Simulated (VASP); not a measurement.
## SiNi: single point with PBEsol+D4

Crystal: SiNi.

```
CELL_PARAMETERS angstrom
5.03753 0.00000 0.00000
0.00000 3.36554 0.00000
0.00000 0.00000 5.46495
ATOMIC_POSITIONS crystal
Ni 0.98964 0.75000 0.81354
Ni 0.51036 0.25000 0.31354
Ni 0.48964 0.75000 0.68646
Ni 0.01036 0.25000 0.18646
Si 0.67777 0.25000 0.91079
Si 0.82223 0.75000 0.41079
Si 0.17777 0.25000 0.58921
Si 0.32223 0.75000 0.08921
```

```json
{
  "Program": "VASP 6.6.1",
  "Task": "single point",
  "Functional": "PBEsol",
  "Dispersion": "D4",
  "Potentials or basis": "VASP PAW PBE potentials, release 64 (Ni, Si)",
  "Cutoff": "520 eV",
  "k mesh": "5 × 8 × 5",
  "Occupations": "fermi-dirac, width 0.05 eV",
  "Spin": "collinear spin, ferromagnetic start",
  "Starting moments": "[1.0, 1.0, 1.0, 1.0, 0.0, 0.0, 0.0, 0.0] μB",
  "Dipole correction": "no",
  "Further INCAR settings": "ALGO = Normal; EDIFF = 1e-06; NBANDS = 42"
}
```

| Property | Result |
| --- | --- |
| Pressure | 0.2 GPa |
| Largest force | 0.016 eV/Å |
| Band gap on the k mesh | zero (filled and empty bands overlap) |
| Net moment | 0.00 μB per cell |
| Valence electrons inside the program's atomic spheres | Ni 9.70; Si 1.63 |
| Dispersion energy per atom | -0.282 eV |

Forces in eV/Å, atoms in the order of the input:
```
Ni  -0.015  0.000 -0.002
Ni   0.015  0.000 -0.002
Ni  -0.015  0.000  0.002
Ni   0.015  0.000  0.002
Si   0.001  0.000 -0.005
Si  -0.001  0.000 -0.005
Si   0.001  0.000  0.005
Si  -0.001  0.000  0.005
```

Stress tensor (GPa, compression positive):
```
0.27 0.00 0.00
0.00 0.16 0.00
0.00 0.00 0.21
```

Levels at points of the mesh, in eV from the Fermi level:
Spin up:
| k point | band 25 | band 26 | band 27 | band 28 | band 29 | band 30 | band 31 | band 32 |
| --- | --- | --- | --- | --- | --- | --- | --- | --- |
| (0.00, 0.00, 0.00) | -1.77 | -1.52 | -1.17 | -0.93 | 0.69 | 1.47 | 3.28 | 3.72 |
| (0.00, 0.50, 0.00) | -2.09 | -2.09 | -1.48 | -1.48 | -0.61 | -0.61 | 2.12 | 2.12 |
Spin down:
| k point | band 24 | band 25 | band 26 | band 27 | band 28 | band 29 | band 30 | band 31 | band 32 | band 33 |
| --- | --- | --- | --- | --- | --- | --- | --- | --- | --- | --- |
| (0.00, 0.00, 0.00) | -2.11 | -1.77 | -1.52 | -1.17 | -0.93 | 0.69 | 1.47 | 3.28 | 3.72 | 3.88 |
| (0.00, 0.50, 0.00) | -2.29 | -2.09 | -2.09 | -1.48 | -1.48 | -0.61 | -0.61 | 2.12 | 2.12 | 2.64 |

Wall time 12 min on 1 thread of Intel Xeon 8259CL (shared host), peak memory 0.39 GiB.

Caveat: the moments typed at the start vanished in this run; the PAW data sets were made with another functional, which shifts forces and pressure a little.
